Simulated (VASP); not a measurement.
A run of VASP 6.6.1 is set up as follows.

The input INCAR:

```
ALGO     = Normal         # electronic algorithm
EDIFF    = 1E-8           # SCF threshold, eV
ENCUT    = 400            # plane-wave cutoff, eV
GGA      = PE             # functional
GGA_COMPAT= False        
ISIF     = 2              # what is computed and relaxed
ISMEAR   = -1             # smearing method
LASPH    = True           # aspherical terms in the spheres
LCHARG   = False          # write CHGCAR
LEFG     = True         
LREAL    = False          # projectors in reciprocal space
LWAVE    = False          # write WAVECAR
NBANDS   = 16             # bands
NELM     = 120            # most SCF steps
PREC     = Accurate       # precision mode
SIGMA    = 0.05           # smearing width, eV
```

File KPOINTS:

```
k-points
0
Gamma
  10 10 10
```

POSCAR

```
GaP
1.0
    0.0000000000      2.7252500000      2.7525025000
    2.7252500000      0.0000000000      2.7525025000
    2.7252500000      2.7252500000      0.0000000000
Ga P
1 1
Direct
    0.0000000000      0.0000000000      0.0000000000
    0.7500000000      0.7500000000      0.7500000000
```

Potentials or basis: VASP PAW PBE potentials, release 64 (Ga_d, P).

The run is started by

```sh
$ cat potpaw_PBE.64/Ga_d/POTCAR potpaw_PBE.64/P/POTCAR > POTCAR
$ mpirun -np 1 vasp_std > vasp.out
```

Predict the band gap on the k mesh.

1.57 eV (least direct gap 1.72 eV).

Predict the pressure.

1.4 GPa.

Stress tensor (GPa, compression positive):
```
1.68 0.00 0.00
0.00 1.68 0.00
0.00 0.00 0.94
```

Caveat: the cell differs from its parent crystal (zz strain of +1 %); without QUAD_EFG the Cq values of the log hold for a quadrupole moment of 1 mb, not for the nuclei. A k mesh can miss the band edges.

Time and hardware: the VASP run behind this (2 atoms in its input) took 31 s of wall time on one MPI rank of Intel Xeon Platinum 8488C (Sapphire Rapids). The host was shared with other jobs, which can slow a run.
